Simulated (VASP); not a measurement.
**Ca4As: single point with PBE**

Ca4As:

```xyz
5
Lattice="5.9584 0.0000 0.0000 0.0000 5.9584 0.0000 0.0000 0.0000 5.9584" Properties=species:S:1:pos:R:3 pbc="T T T"
Ca    1.5992    1.5992    1.5992
Ca    4.3592    4.3592    1.5992
Ca    4.3592    1.5992    4.3592
Ca    1.5992    4.3592    4.3592
As    0.0000    0.0000    0.0000
```

This cell differs from its parent crystal: atoms taken out.

```yaml
Program: VASP 6.6.1
Task: single point
Functional: PBE
Potentials_or_basis: VASP PAW PBE potentials, release 64 (Ca_sv, As)
Cutoff: 520 eV
k_mesh: 6 × 6 × 6
Occupations: gaussian, width 0.1 eV
Spin: no spin polarisation
```

| Item | Value |
| --- | --- |
| Pressure | 0.1 GPa |
| Largest force | 0.008 eV/Å |
| Band gap on the k mesh | zero (an odd number of electrons rules out a gap without spin polarisation) |

Forces on the atoms (eV/Å):
```
Ca   0.005  0.005  0.005
Ca  -0.005 -0.005  0.005
Ca  -0.005  0.005 -0.005
Ca   0.005 -0.005 -0.005
As   0.000  0.000  0.000
```

Levels at points of the mesh, in eV from the Fermi level:
```
           k point  band 19  band 20  band 21  band 22  band 23  band 24  band 25  band 26
(0.00, 0.00, 0.00)    -2.06    -2.06    -2.06     0.56     0.60     0.60     0.83     0.83
(0.50, 0.00, 0.00)    -1.85    -1.85    -1.37    -0.65     0.61     0.63     0.75     0.76
(0.50, 0.50, 0.00)    -2.57    -1.91    -1.55    -0.16    -0.16     0.09     0.85     1.19
(0.50, 0.50, 0.50)    -2.33    -2.33    -0.81    -0.65    -0.65    -0.65     1.14     1.14
```

Wall time 6.4 min on 1 thread of Intel Xeon 8259CL (shared host), peak memory 0.36 GiB.

Caveat: the cell differs from its parent crystal (atoms taken out).
